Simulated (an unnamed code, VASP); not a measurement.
**One calculation of Cs4I, two programs**

```
Cs I
1.0
     7.73987    0.00000    0.00000
     0.00000    7.73987    0.00000
     0.00000    0.00000    7.73987
Cs I
4 1
Direct
  0.50000 0.50000 0.50000
  0.50000 0.00000 0.00000
  0.00000 0.50000 0.00000
  0.00000 0.00000 0.50000
  0.00000 0.00000 0.00000
```

Alike in both runs: functional PBE; k mesh 4 × 4 × 4; occupations gaussian, width 0.1 eV; no spin polarisation.

The unnamed code relaxed the structure, and its values are those at the end. VASP's run is a single point on that final structure, the one shown.

|  | VASP | unnamed code |
| --- | --- | --- |
| version | VASP 6.6.1 | unnamed code |
| potentials or method | VASP PAW PBE potentials, release 64 (Cs_sv, I) | scalar-relativistic, plane waves, PAW |
| plane-wave cutoff (eV) | 520 | 420 |
| valence electrons in the cell | 43 | 53 |

|  | VASP | unnamed code | unnamed code less VASP |
| --- | --- | --- | --- |
| gap on the k mesh at the Fermi level (eV) | none | none | - |
| pressure (GPa) | 0.1 | 0.1 | 0.00 |

A gap of «none» marks a metal or a gap that the smearing closes. VASP's potentials hold 43 valence electrons a cell and the unnamed code's 53, so a difference there can come from the potentials and not from the codes.

Neither program's run includes spin-orbit coupling.

Time and hardware:

|  | unnamed code | VASP |
| --- | --- | --- |
| wall time | 77 s | not given |
| run on | 1 thread | 1 core |
| processor | Intel Xeon Platinum 8259CL (Skylake/Cascade Lake) | virtual AMD Turin |
| launch command | `dft run input.yaml --threads 1 --pin off --max-ram 2048MiB --backend cpu --events-out ev --progress --plain --runs-dir out` | `mpirun -np 1 vasp_std > vasp.out` |

Each time is that of a single run on a host shared with other jobs, which can slow it. The unnamed code's time covers its whole relaxation, of 7 steps. The unnamed code was a development build.
